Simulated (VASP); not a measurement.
Write the native input for VASP 6.6.1 that does the following.

- Task: single point
- Functional: PBE
- Potentials or basis: VASP PAW PBE potentials, release 64 (Al, O)
- Cutoff: 600 eV
- k mesh: 4 × 4 × 4
- Occupations: gaussian, width 0.01 eV
- Spin: no spin polarisation
- Dipole correction: no
- Further INCAR settings: ALGO = Normal; EDIFF = 1e-06; NBANDS = 35

The structure of Al2O3 lies in POSCAR:

```
Al2O3
1.0
    2.3795000000     -1.3738049655      4.3310000000
   -2.3795000000      4.1214148966      0.0000000000
   -4.7590000000      0.0000000000      0.0000000000
Al O
4 6
Direct
    0.0566000000      0.3522000000      0.3522000000
    0.9434000000      0.6478000000      0.6478000000
    0.4434000000      0.1478000000      0.1478000000
    0.5566000000      0.8522000000      0.8522000000
    0.7500000000      0.9438000000      0.2500000000
    0.7500000000      0.2500000000      0.5562000000
    0.7500000000      0.5562000000      0.9438000000
    0.2500000000      0.0562000000      0.7500000000
    0.2500000000      0.7500000000      0.4438000000
    0.2500000000      0.4438000000      0.0562000000
```

The input as run:

INCAR

```
SYSTEM = Al2O3
PREC = Accurate
ENCUT = 600
EDIFF = 1E-6
ISMEAR = 0
SIGMA = 0.01
LREAL = .False.
LASPH = .True.
NELM = 120
ALGO = Normal
ISIF = 2
LWAVE = .False.
LCHARG = .False.
GGA = PE
NBANDS = 35
GGA_COMPAT = .False.
```

KPOINTS

```
regular mesh
0
Gamma
  4 4 4
  0 0 0
```

Potentials or basis: VASP PAW PBE potentials, release 64 (Al, O).

Launch:

```bash
$ cat potpaw_PBE.64/Al/POTCAR potpaw_PBE.64/O/POTCAR > POTCAR
$ mpirun -np 1 vasp_std > vasp.out
```

It gave:

```yaml
Pressure: 7.1 GPa
Largest_force: 0.028 eV/Å
Band_gap_on_the_k_mesh: 6.23 eV
```

Caveat: the cell stands under pressure.

It used 44 s of CPU time on 1 thread of Intel Xeon 8259CL (shared host).
